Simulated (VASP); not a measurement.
Write the native input for VASP 6.6.1 that does the following.

| Property | Result |
| --- | --- |
| Task | relaxation of cell and atoms |
| Functional | LDA |
| Potentials or basis | VASP PAW LDA potentials, release 64 (Pb_d, S) |
| Cutoff | 500 eV |
| k mesh | 10 × 10 × 10 |
| Occupations | gaussian, width 0.01 eV |
| Spin | no spin polarisation |
| Dipole correction | no |
| Further INCAR settings | ALGO = Normal; EDIFF = 1e-07; IBRION = 2; EDIFFG = -0.002; NSW = 100; ISIF = 3 |

The structure of PbS lies in POSCAR:

```
PbS
1.0
    0.0000000000      2.9600000000      2.9600000000
    2.9600000000      0.0000000000      2.9600000000
    2.9600000000      2.9600000000      0.0000000000
Pb S
1 1
Direct
    0.0000000000      0.0000000000      0.0000000000
    0.5000000000      0.5000000000      0.5000000000
```

These files were run (other wordings do the same):

INCAR

```
SYSTEM = PbS
PREC = Accurate ; ENCUT = 500
EDIFF = 1E-7 ; ISMEAR = 0
SIGMA = 0.01 ; LREAL = .FALSE.
LASPH = .TRUE. ; NELM = 120
ALGO = Normal ; ISIF = 3
LWAVE = .FALSE. ; LCHARG = .FALSE.
IBRION = 2 ; NSW = 100
EDIFFG = -0.002 ; GGA_COMPAT = .FALSE.
NELMIN = 4
```

KPOINTS

```
Automatic mesh
0
G
  10 10 10
  0 0 0
```

Potentials or basis: VASP PAW LDA potentials, release 64 (Pb_d, S).

The run is started by

```console
$ cat potpaw_LDA.64/Pb_d/POTCAR potpaw_LDA.64/S/POTCAR > POTCAR
$ mpirun -np 1 vasp_std > vasp.out
```

Results of the run:

The relaxed volume is 25.00 Å³/atom, the relaxed cell is a = 4.135 Å, b = 4.135 Å, c = 4.135 Å, α = 60.00°, β = 60.00°, γ = 60.00° and the space group after relaxing (to 0.1 Å) is Fm-3m (No. 225). The energy gained by relaxing is 6.6 meV/atom and the ionic steps are 17. The pressure after relaxing is 0.0 GPa and the band gap on the k mesh is 0.04 eV.

Caveat: spin-orbit coupling is left out, which moves the levels of the heavy elements.

Wall time 99 s on 1 thread of Intel Xeon 8481C (shared host), peak memory 0.18 GiB.
